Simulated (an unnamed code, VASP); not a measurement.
**Two plane-wave programs on Al2Cu**

INCAR

```
PREC     = Accurate       # precision mode
ENCUT    = 520            # plane-wave cutoff, eV
EDIFF    = 1E-6           # SCF threshold, eV
ISMEAR   = 0              # smearing method
SIGMA    = 0.15           # smearing width, eV
LREAL    = False          # projectors in reciprocal space
LASPH    = True           # aspherical terms in the spheres
NELM     = 100            # most SCF steps
ALGO     = Fast           # electronic algorithm
ISIF     = 2              # what is computed and relaxed
LWAVE    = False          # write WAVECAR
LCHARG   = False          # write CHGCAR
GGA      = PE             # functional
NBANDS   = 16             # bands
```

KPOINTS

```
Automatic mesh
0
Gamma
  16 16 16
```

POSCAR

```
Al2Cu
1.0
   -2.0446280232      2.2235329752      2.8912313231
    2.0446280232     -2.2235329752      2.8912313231
    2.0446280232      2.2235329752     -2.8912313231
Al Cu
2 1
Direct
    0.7500000000      0.2500000000      0.5000000000
    0.2500000000      0.7500000000      0.5000000000
    0.5000000000      0.5000000000      0.0000000000
```

Input for the unnamed code:

```yaml
crystal:
  lattice:
    - [-2.0446280232, 2.2235329752, 2.8912313231]
    - [2.0446280232, -2.2235329752, 2.8912313231]
    - [2.0446280232, 2.2235329752, -2.8912313231]
  atoms:
    - { symbol: Al, position: [0.75, 0.25, 0.5] }
    - { symbol: Al, position: [0.25, 0.75, 0.5] }
    - { symbol: Cu, position: [0.5, 0.5, 0.0] }
basis:
  ecutwfc: 420
kpoints:
  mp_grid: { grid: [16, 16, 16] }
hamiltonian:
  xc: pbe
scf:
  occupations: { method: gaussian, width: 0.15 }
output:
  forces: true
  stress: true
  eigenvalues: true
```

Change from the starting cell: strain +0.0875 x Voigt [0, 1, 0, 0, 0, 0], atoms carried along.

Alike in both runs: task single point; functional PBE; k mesh 16 × 16 × 16; occupations gaussian, width 0.15 eV; no spin polarisation.

|  | VASP | unnamed code |
| --- | --- | --- |
| version | VASP 6.6.1 | unnamed code |
| potentials or method | VASP PAW PBE potentials, release 64 (Al, Cu) | scalar-relativistic, plane waves, PAW |
| plane-wave cutoff (eV) | 520 | 420 |
| valence electrons in the cell | 17 | 25 |

The unnamed code gave:

```
gap on the k mesh at the Fermi level (eV)                     : none
pressure (GPa)                                                : -5.9
traceless stress, the component that is largest in VASP (GPa) : -6.35
rms of the force components (eV/Å)                            : 0.116
```

Problem. Estimate VASP's values.

Solution. gap on the k mesh at the Fermi level (eV): none; pressure (GPa): -5.8; traceless stress, the component that is largest in VASP (GPa): -6.28; rms of the force components (eV/Å): 0.118.

Atom by atom the forces differ by 0.002 eV/Å (rms over components). A gap of «none» marks a metal or a gap that the smearing closes. With one functional, cell and mesh, what is left measures potentials, basis and numerics. VASP's potentials hold 17 valence electrons a cell and the unnamed code's 25, so a difference there can come from the potentials and not from the codes.

Cost of the runs:

- unnamed code: 24 s of wall time on 1 thread of an Intel Xeon Platinum 8259CL (Skylake/Cascade Lake), started by `dft run input.yaml --threads 1 --pin off --max-ram 2560MiB --backend cpu --events-out ev --progress --plain --runs-dir out`.

Each run was timed once on a shared host, so it is rough. A time includes anything else that the run computed. The unnamed code was a development build. These times show the scale of the cost.
